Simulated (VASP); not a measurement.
A run of VASP 6.6.1 is set up as follows.

Contents of INCAR:

```
  ALGO = Normal
  EDIFF = 1E-6
  ENCUT = 520
  GGA = PE
  ISIF = 2
  ISMEAR = -1
  LASPH = True
  LCHARG = False
  LREAL = False
  LWAVE = False
  NBANDS = 55
  NELM = 80
  PREC = Accurate
  SIGMA = 0.02
```

Contents of KPOINTS:

```
k-points
0
Gamma
  6 6 6
```

The input POSCAR:

```
Ga2O3
1.0
    2.5421049389      1.4676849708      4.5702569001
   -2.5421049389      1.4676849708      4.5702569001
    0.0000000000     -2.9353699416      4.5702569001
Ga O
4 6
Direct
    0.8554620326      0.8554620326      0.8554620326
    0.3554620326      0.3554620326      0.3554620326
    0.1445379674      0.1445379674      0.1445379674
    0.6445379674      0.6445379674      0.6445379674
    0.4464577593      0.0535422407      0.7500000000
    0.0535422407      0.7500000000      0.4464577593
    0.5535422407      0.9464577593      0.2500000000
    0.2500000000      0.5535422407      0.9464577593
    0.9464577593      0.2500000000      0.5535422407
    0.7500000000      0.4464577593      0.0535422407
```

Potentials or basis: VASP PAW PBE potentials, release 64 (Ga_d, O).

Command:

```bash
$ cat potpaw_PBE.64/Ga_d/POTCAR potpaw_PBE.64/O/POTCAR > POTCAR
$ mpirun -np 1 vasp_std > vasp.out
```

Problem. What does it give for the pressure?

Solution. -2.3 GPa.

Problem. Estimate the largest force.

Solution. 0.051 eV/Å.

Problem. Estimate the band gap on the k mesh.

Solution. 2.22 eV (least direct gap 2.45 eV).

Forces on the atoms (eV/Å):
```
Ga   0.000  0.000  0.051
Ga   0.000  0.000  0.051
Ga   0.000  0.000 -0.051
Ga   0.000  0.000 -0.051
O    0.026  0.000  0.000
O   -0.013 -0.022  0.000
O   -0.026  0.000  0.000
O    0.013 -0.022  0.000
O    0.013  0.022  0.000
O   -0.013  0.022  0.000
```

Caveat: the cell differs from its parent crystal (strain +2.0%). A k mesh can miss the band edges.

The PBE single point behind this (10 atoms in its input) took 3.7 min of wall time on one MPI rank of Intel Xeon Platinum 8259CL (Skylake/Cascade Lake). The host was shared with other jobs, which can slow a run.
